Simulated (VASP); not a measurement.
A run of VASP 6.6.1 is set up as follows.

INCAR

```
ALGO     = Normal         # electronic algorithm
EDIFF    = 1E-6           # SCF threshold, eV
ENCUT    = 600            # plane-wave cutoff, eV
GGA      = PS             # functional
GGA_COMPAT= False        
ISIF     = 2              # what is computed and relaxed
ISMEAR   = -1             # smearing method
LASPH    = True           # aspherical terms in the spheres
LCHARG   = False          # write CHGCAR
LREAL    = False          # projectors in reciprocal space
LWAVE    = False          # write WAVECAR
NBANDS   = 29             # bands
NELM     = 120            # most SCF steps
PREC     = Accurate       # precision mode
SIGMA    = 0.05           # smearing width, eV
```

Contents of KPOINTS:

```
k-points
0
Gamma
  6 6 6
```

POSCAR

```
B2WN4
1.0
   -2.4870285060      2.7379367269      3.8034796319
    2.4876308931     -2.7315801028      3.8077387550
    2.4885413665      2.7295587418     -3.8080390688
B W N
2 1 4
Direct
    0.5485111468      0.4918673901     -0.2005177591
    0.2909190336      0.2342696648     -0.2005259094
   -0.0802935701      0.1282244565      0.0646256539
    0.2160810422      0.3382028885      0.5709758294
    0.6233359922      0.3381411851      0.9781722373
    0.7267841568      0.7328414149     -0.1378210207
    0.1126367028      0.1186811251     -0.1378409069
```

Potentials or basis: VASP PAW PBE potentials, release 64 (B, W_sv, N).

Command:

```sh
$ cat potpaw_PBE.64/B/POTCAR potpaw_PBE.64/W_sv/POTCAR potpaw_PBE.64/N/POTCAR > POTCAR
$ mpirun -np 1 vasp_std > vasp.out
```

(1) What does it give for the band gap on the k mesh?

(2) Predict the pressure.

Results:

(1) 1.47 eV (least direct gap 1.99 eV).

(2) 0.6 GPa.

Caveat: the PAW data sets were made with another functional, which shifts forces and pressure a little; spin-orbit coupling is left out, which moves the levels of the heavy elements.

Cost: the PBEsol single point behind this (7 atoms in its input) took 9.9 min of wall time on one MPI rank of virtual AMD Turin. The host was shared with other jobs.
